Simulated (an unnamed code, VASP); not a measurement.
**InP in VASP and in the unnamed code**

INCAR

```
SYSTEM = InP
  ALGO = Normal
  DIPOL = 0.5 0.5 0.380
  EDIFF = 1E-6
  ENCUT = 400
  GGA = PE
  GGA_COMPAT = .FALSE.
  IDIPOL = 3
  ISIF = 2
  ISMEAR = 0
  IVDW = 12
  LASPH = .TRUE.
  LCHARG = .FALSE.
  LDIPOL = .TRUE.
  LREAL = .FALSE.
  LWAVE = .FALSE.
  NBANDS = 26
  NELM = 120
  NELMDL = -8
  PREC = Accurate
  SIGMA = 0.05
```

File KPOINTS:

```
k-points
0
G
  9 9 1
  0 0 0
```

Contents of POSCAR:

```
InP
1.0
    4.2024829624      0.0000000000      0.0000000000
   -2.1012414812      3.6394570044      0.0000000000
    0.0000000000      0.0000000000     18.5080511422
In P
2 2
Direct
    0.3333333333      0.6666666667      0.2703702044
    0.4444444444      1.8888888889      0.5169669712
    0.6666666667      0.3333333333      0.2431374306
    0.7777777778      1.5555555556      0.4897341974
```

Input for the unnamed code:

```yaml
crystal:
  lattice:
    - [4.2024829624, 0.0, 0.0]
    - [-2.1012414812, 3.6394570044, 0.0]
    - [0.0, 0.0, 18.5080511422]
  atoms:
    - { symbol: In, position: [0.3333333333, 0.6666666667, 0.2703702044] }
    - { symbol: P, position: [0.6666666667, 0.3333333333, 0.2431374306] }
    - { symbol: In, position: [0.4444444444, 1.8888888889, 0.5169669712] }
    - { symbol: P, position: [0.7777777778, 1.5555555556, 0.4897341974] }
basis:
  ecutwfc: 420
kpoints:
  mp_grid: { grid: [9, 9, 1] }
hamiltonian:
  xc: pbe
  dispersion: d3bj
scf:
  occupations: { method: gaussian, width: 0.05 }
output:
  forces: true
  eigenvalues: true
efield:
  axis: 3
  dipole_correction: true
  ramp_width: 0.04
```

Alike in both runs: task single point; functional PBE; dispersion D3(BJ); k mesh 9 × 9 × 1; occupations gaussian, width 0.05 eV; no spin polarisation.

```csv
,VASP,unnamed code
version,VASP 6.6.1,unnamed code
potentials or method,"VASP PAW PBE potentials, release 64 (In_d, P), cutoff 400 eV","scalar-relativistic, plane waves, PAW"
valence electrons in the cell,36,36
```

The unnamed code gave:

* gap on the k mesh at the Fermi level (eV): 0.18
* least direct gap on the mesh (eV): 0.39
* rms of the force components (eV/Å): 0.030

Problem. Which values does VASP return?

Solution. gap on the k mesh at the Fermi level (eV): 0.20; least direct gap on the mesh (eV): 0.40; rms of the force components (eV/Å): 0.030.

Time and hardware:

- unnamed code: 24 s of wall time on 1 thread of an Arm Neoverse N1, started by `dft run input.yaml --threads 1 --pin off --max-ram 3072MiB --backend cpu --events-out ev --progress --plain --runs-dir out`.

Each run was timed once on a shared host, so it is rough. A run may also have computed things that aren't shown. The unnamed code was a development build. These times show the scale of the cost.
